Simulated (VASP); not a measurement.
# Tl (Pm-3m) in VASP: single point with PBEsol

Aim: the single point of Tl with PBEsol.

Program: VASP 6.6.1. These are calculated values, not measurements. Logs are shortened: lines on timing, memory, paths and dates and some standing lists are left out, and cuts for length are marked.

### 1 The cell of the first run

The structure is cubic, space group Pm-3m (No. 221). Conventional cell: a = 4.850 Å, b = 4.850 Å, c = 4.850 Å, α = 90.00°, β = 90.00°, γ = 90.00°. Within 4.5 Å of Tl (site symmetry 4/mmm) lie 8 Tl at 3.43 Å.

### 2 Single point, PBEsol

File INCAR:

```
PREC = Accurate
ENCUT = 500
EDIFF = 1E-6
ISMEAR = -1
SIGMA = 0.1
LREAL = F
LASPH = T
NELM = 120
ALGO = Normal
ISIF = 2
LWAVE = F
LCHARG = F
GGA = PS
NBANDS = 26
GGA_COMPAT = F
```

File KPOINTS:

```
regular mesh
0
Gamma
  5 5 5
```

File POSCAR:

```
Tl
1.0
    4.8502670000      0.0000000000      0.0000000000
    0.0000000000      4.8502670000      0.0000000000
    0.0000000000      0.0000000000      4.8502670000
Tl
3
Direct
    0.0000000000      0.5000000000      0.5000000000
    0.5000000000      0.0000000000      0.5000000000
    0.5000000000      0.5000000000      0.0000000000
```

Potentials or basis: VASP PAW PBE potentials, release 64 (Tl_d).

The run is started by

```console
> cat potpaw_PBE.64/Tl_d/POTCAR > POTCAR
> mpirun -np 1 vasp_std > vasp.out
```

OUTCAR:

```text
PREC = Accurate
   ENCUT = 500
   EDIFF = 1E-6
   ISMEAR = -1
   LREAL = F
   LASPH = T
   NELM = 120
   ISIF = 2
   GGA = PS

 ion  position               nearest neighbor table
   1  0.000  0.500  0.500-   2 3.43   3 3.43   3 3.43   2 3.43   2 3.43   3 3.43   3 3.43   2 3.43

   2  0.500  0.000  0.500-   1 3.43   3 3.43   3 3.43   1 3.43   3 3.43   3 3.43   1 3.43   1 3.43

   3  0.500  0.500  0.000-   1 3.43   2 3.43   1 3.43   2 3.43   2 3.43   2 3.43   1 3.43   1 3.43

  LATTYP: Found a simple cubic cell.
 ALAT       =     4.8502670000

  Lattice vectors:

 A1 = (   4.8502670000,   0.0000000000,   0.0000000000)
 A2 = (   0.0000000000,   4.8502670000,   0.0000000000)
 A3 = (   0.0000000000,   0.0000000000,   4.8502670000)

Analysis of symmetry for initial positions (statically):
=====================================================================
 Subroutine PRICEL returns:
 Original cell was already a primitive cell.

 Routine SETGRP: Setting up the symmetry group for a
 simple cubic supercell.

 Subroutine GETGRP returns: Found 48 space group operations
 (whereof 48 operations were pure point group operations)
 out of a pool of 48 trial point group operations.

The static configuration has the point symmetry O_h .

Analysis of symmetry for dynamics (positions and initial velocities):
=====================================================================
 Subroutine PRICEL returns:
 Original cell was already a primitive cell.

 Routine SETGRP: Setting up the symmetry group for a
 simple cubic supercell.

 Subroutine GETGRP returns: Found 48 space group operations
 (whereof 48 operations were pure point group operations)
 out of a pool of 48 trial point group operations.

The dynamic configuration has the point symmetry O_h .

 Subroutine INISYM returns: Found 48 space group operations
 (whereof 48 operations are pure point group operations),
 and found     1 'primitive' translations

----------------------------------------------------------------------------------------

                                     Primitive cell

  volume of cell :     114.1030

  direct lattice vectors                    reciprocal lattice vectors
     4.850267000  0.000000000  0.000000000     0.206174217  0.000000000  0.000000000
     0.000000000  4.850267000  0.000000000     0.000000000  0.206174217  0.000000000
     0.000000000  0.000000000  4.850267000     0.000000000  0.000000000  0.206174217

  length of vectors
     4.850267000  4.850267000  4.850267000     0.206174217  0.206174217  0.206174217

  position of ions in fractional coordinates (direct lattice)
     0.000000000  0.500000000  0.500000000
     0.500000000  0.000000000  0.500000000
     0.500000000  0.500000000  0.000000000

  ion indices of the primitive-cell ions
   primitive index   ion index
                 1           1
                 2           2
                 3           3

----------------------------------------------------------------------------------------

 KPOINTS: regular mesh

Automatic generation of k-mesh.
 Grid dimensions read from file:
 generate k-points for:    5    5    5

 Generating k-lattice:

  Cartesian coordinates                     Fractional coordinates (reciprocal lattice)
     0.041234843  0.000000000  0.000000000     0.200000000  0.000000000  0.000000000
     0.000000000  0.041234843  0.000000000     0.000000000  0.200000000  0.000000000
     0.000000000  0.000000000  0.041234843     0.000000000  0.000000000  0.200000000

  Length of vectors
     0.041234843  0.041234843  0.041234843

  Shift w.r.t. Gamma in fractional coordinates (k-lattice)
     0.000000000  0.000000000  0.000000000

 Subroutine IBZKPT returns following result:
 ===========================================

 Found     10 irreducible k-points:

 Following reciprocal coordinates:
            Coordinates               Weight
  0.000000  0.000000  0.000000      1.000000
  0.200000  0.000000  0.000000      6.000000
  0.400000  0.000000  0.000000      6.000000
  0.200000  0.200000  0.000000     12.000000
  0.400000  0.200000  0.000000     24.000000
  0.400000  0.400000  0.000000     12.000000
  0.200000  0.200000  0.200000      8.000000
  0.400000  0.200000  0.200000     24.000000
  0.400000  0.400000  0.200000     24.000000
  0.400000  0.400000  0.400000      8.000000
   k-points           NKPTS =     10   k-points in BZ     NKDIM =     10   number of bands    NBANDS=     26
   number of dos      NEDOS =    301   number of ions     NIONS =      3
   total plane-waves  NPLWV =  46656
   dimension x,y,z NGX =    36 NGY =   36 NGZ =   36
   dimension x,y,z NGXF=    72 NGYF=   72 NGZF=   72
   ions per type =               3
   NGX,Y,Z   is equivalent  to a cutoff of  12.34, 12.34, 12.34 a.u.
   NGXF,Y,Z  is equivalent  to a cutoff of  24.68, 24.68, 24.68 a.u.
 SYSTEM =  unknown system
   PREC   = accura    normal or accurate (medium, high low for compatibility)
   ISTART =      0    job   : 0-new  1-cont  2-samecut
   ICHARG =      2    charge: 1-file 2-atom 10-const
   ISPIN  =      1    spin polarized calculation?
   LNONCOLLINEAR =      F non collinear calculations
   LSORBIT =      F    spin-orbit coupling
   LASPH  =      T    aspherical Exc in radial PAW
   ENCUT  =  500.0 eV  36.75 Ry    6.06 a.u.   8.84  8.84  8.84*2*pi/ulx,y,z
   NELM   =    120;   NELMIN=  2; NELMDL= -5     # of ELM steps
   EDIFF  = 0.1E-05   stopping-criterion for ELM
   LREAL  =      F    real-space projection
   EDIFFG = 0.1E-04   stopping-criterion for IOM
   NSW    =      0    number of steps for IOM
   IBRION =     -1    ionic relax: 0-MD 1-quasi-New 2-CG
   NFREE  =      0    steps in history (QN), initial steepest desc. (CG)
   ISIF   =      2    stress and relaxation
   ISYM   =      2    0-nonsym 1-usesym 2-fastsym
   POTIM  = 0.5000    time-step for ionic-motion
   TEBEG  =    0.0;   TEEND  =   0.0 temperature during run
   PSTRESS=    0.0 pullay stress
   NELECT =      39.0000    total number of electrons
   NUPDOWN=      -1.0000    fix difference up-down
   EMIN   =  10.00;   EMAX   =-10.00  energy-range for DOS
   EFERMI =   0.00;   METHOD = LEGACY
   ISMEAR =    -1;   SIGMA  =   0.10  broadening in eV -4-tet -1-fermi 0-gaus
   EFERMI_NEDOS =   21; number of points for ismear=-14 and -15
   IALGO  =     38    algorithm
   IMIX   =      4    mixing-type and parameters
     AMIX     =   0.40;   BMIX     =  1.00
     AMIX_MAG =   1.60;   BMIX_MAG =  1.00
  volume/ion in A,a.u.               =      38.03       256.67
  Fermi-wavevector in a.u.,A,eV,Ry     =   1.144627  2.163032 17.825964  1.310171
  Thomas-Fermi vector in A             =   2.281318
   LORBIT       =      0    0 simple, 1 ext, 2 COOP (PROOUT), +10 PAW based schemes
   GGA     = PS    functional components
   LHFCALC =     F    Hartree Fock is set to
   AEXX    =    0.0000 exact exchange contribution
   IVDW    =     0    specifies the selected vdW correction
   LEPSILON=     F    determine dielectric tensor
   LRPA    =     F    only Hartree local field effects (RPA)
 non-spin polarized calculation
  energy-cutoff  :      500.00
  volume of cell :      114.10
 maximum number of plane-waves:      2945
 NGX is ok and might be reduce to    36
   NGX = 17   NGY = 17   NGZ = 17

 number of electron      39.0000016 magnetization

 Free energy of the ion-electron system (eV)
  ---------------------------------------------------
  ext. energy  EPLUGINS =         0.00000000
  ---------------------------------------------------
  free energy    TOTEN  =        -7.26372923 eV

  energy without entropy =       -7.21550190  energy(sigma->0) =       -7.23961556

 E-fermi :   4.0270     XC(G=0):  -8.8608

 val. band max:        3.8205661471   @ k =   0.4000   0.2000   0.0000
 cond. band min:       4.2485279141   @ k =   0.4000   0.2000   0.2000
 fundamental gap:      0.4279617670
 Fermi energy:         4.0269774449

 k-point     1 :       0.0000    0.0000    0.0000
  band No.  band energies     occupation
      1      -7.9285      2.00000
      2      -7.9222      2.00000
      3      -7.9222      2.00000
      4      -7.9222      2.00000
      5      -7.7243      2.00000
      6      -7.7243      2.00000
[... 18 lines left out ...]
     25       8.5465      0.00000
     26      10.4993      0.00000

 k-point     2 :       0.2000    0.0000    0.0000
  band No.  band energies     occupation
      1      -7.9110      2.00000
      2      -7.8736      2.00000
      3      -7.8595      2.00000
      4      -7.8595      2.00000
      5      -7.7131      2.00000
      6      -7.6777      2.00000
[... 18 lines left out ...]
     25       8.4020      0.00000
     26       9.1331      0.00000

 k-point     3 :       0.4000    0.0000    0.0000
  band No.  band energies     occupation
      1      -7.8916      2.00000
      2      -7.7592      2.00000
      3      -7.6911      2.00000
      4      -7.6911      2.00000
      5      -7.6892      2.00000
      6      -7.5730      2.00000
[... 18 lines left out ...]
     25       7.4357      0.00000
     26      10.4118      0.00000

 k-point     4 :       0.2000    0.2000    0.0000
  band No.  band energies     occupation
      1      -7.8697      2.00000
      2      -7.8572      2.00000
      3      -7.8283      2.00000
      4      -7.7929      2.00000
      5      -7.6849      2.00000
      6      -7.6402      2.00000
[... 18 lines left out ...]
     25       8.4474      0.00000
     26       9.3374      0.00000

 k-point     5 :       0.4000    0.2000    0.0000
  band No.  band energies     occupation
      1      -7.8382      2.00000
      2      -7.7652      2.00000
      3      -7.6788      2.00000
      4      -7.6765      2.00000
      5      -7.6622      2.00000
      6      -7.5428      2.00000
[... 18 lines left out ...]
     25       8.9646      0.00000
     26       9.2588      0.00000

 k-point     6 :       0.4000    0.4000    0.0000
  band No.  band energies     occupation
      1      -7.7641      2.00000
      2      -7.7250      2.00000
      3      -7.7075      2.00000
      4      -7.6120      2.00000
      5      -7.5920      2.00000
      6      -7.5829      2.00000
[... 18 lines left out ...]
     25       7.6928      0.00000
     26      10.4912      0.00000

 k-point     7 :       0.2000    0.2000    0.2000
  band No.  band energies     occupation
      1      -7.8793      2.00000
      2      -7.8076      2.00000
      3      -7.8076      2.00000
      4      -7.7436      2.00000
      5      -7.6255      2.00000
      6      -7.6255      2.00000
[... 18 lines left out ...]
     25       9.6395      0.00000
     26       9.6493      0.00000

 k-point     8 :       0.4000    0.2000    0.2000
  band No.  band energies     occupation
      1      -7.8360      2.00000
      2      -7.7510      2.00000
      3      -7.7182      2.00000
      4      -7.6523      2.00000
      5      -7.6248      2.00000
      6      -7.5766      2.00000
[... 18 lines left out ...]
     25       9.5998      0.00000
     26      10.0315      0.00000

 k-point     9 :       0.4000    0.4000    0.2000
  band No.  band energies     occupation
      1      -7.7961      2.00000
      2      -7.7402      2.00000
      3      -7.7155      2.00000
      4      -7.6929      2.00000
      5      -7.6505      2.00000
      6      -7.6026      2.00000
[... 18 lines left out ...]
     25       9.5022      0.00000
     26      10.2134      0.00000

 k-point    10 :       0.4000    0.4000    0.4000
  band No.  band energies     occupation
      1      -7.8208      2.00000
      2      -7.7711      2.00000
      3      -7.7711      2.00000
      4      -7.7034      2.00000
      5      -7.6961      2.00000
      6      -7.6961      2.00000
[... 18 lines left out ...]
     25      10.9830      0.00000
     26      12.1680      0.00000

------------------------ aborting loop because EDIFF is reached ----------------------------------------

  FORCE on cell =-STRESS in cart. coord.  units (eV):
  Direction    XX          YY          ZZ          XY          YZ          ZX
  --------------------------------------------------------------------------------------
  -------------------------------------------------------------------------------------
  Total       -2.0554433     -2.0554433     -2.0554433     -0.0000000      0.0000000     -0.0000000
  in kB      -28.8615161    -28.8615161    -28.8615161     -0.0000000      0.0000000     -0.0000000
  external PRESSURE =     -28.8615161 kB  Pullay stress =       0.0000000 kB

 VOLUME and BASIS-vectors are now :
 -----------------------------------------------------------------------------
  energy-cutoff  :      500.00
  volume of cell :      114.10
      direct lattice vectors                 reciprocal lattice vectors
     4.850267000  0.000000000  0.000000000     0.206174217  0.000000000  0.000000000
     0.000000000  4.850267000  0.000000000     0.000000000  0.206174217  0.000000000
     0.000000000  0.000000000  4.850267000     0.000000000  0.000000000  0.206174217

 POSITION                                       TOTAL-FORCE (eV/Angst)
 -----------------------------------------------------------------------------------
      0.00000      2.42513      2.42513         0.000000      0.000000      0.000000
      2.42513      0.00000      2.42513         0.000000      0.000000      0.000000
      2.42513      2.42513      0.00000         0.000000      0.000000      0.000000
 -----------------------------------------------------------------------------------
    total drift:                                0.000000      0.000000      0.000000

  FREE ENERGIE OF THE ION-ELECTRON SYSTEM (eV)
  ---------------------------------------------------
  free  energy   TOTEN  =        -7.2637292251 eV

  energy  without entropy=       -7.2155018973  energy(sigma->0) =       -7.23961556
```

It took 43 s on 1 thread of Intel Xeon 8259CL, shared host; peak memory 0.21 GiB.

What came out:

```
Free energy : -7.2637 eV
Pressure    : -2.9 GPa
```

Levels at points of the mesh, in eV from the Fermi level:
| k point | band 16 | band 17 | band 18 | band 19 | band 20 | band 21 | band 22 | band 23 |
| --- | --- | --- | --- | --- | --- | --- | --- | --- |
| (0.00, 0.00, 0.00) | -9.08 | -3.67 | -3.67 | -0.85 | -0.85 | -0.85 | 3.65 | 4.52 |

Caveat: the PAW data sets were made with another functional, which shifts forces and pressure a little; spin-orbit coupling is left out, which moves the levels of the heavy elements.
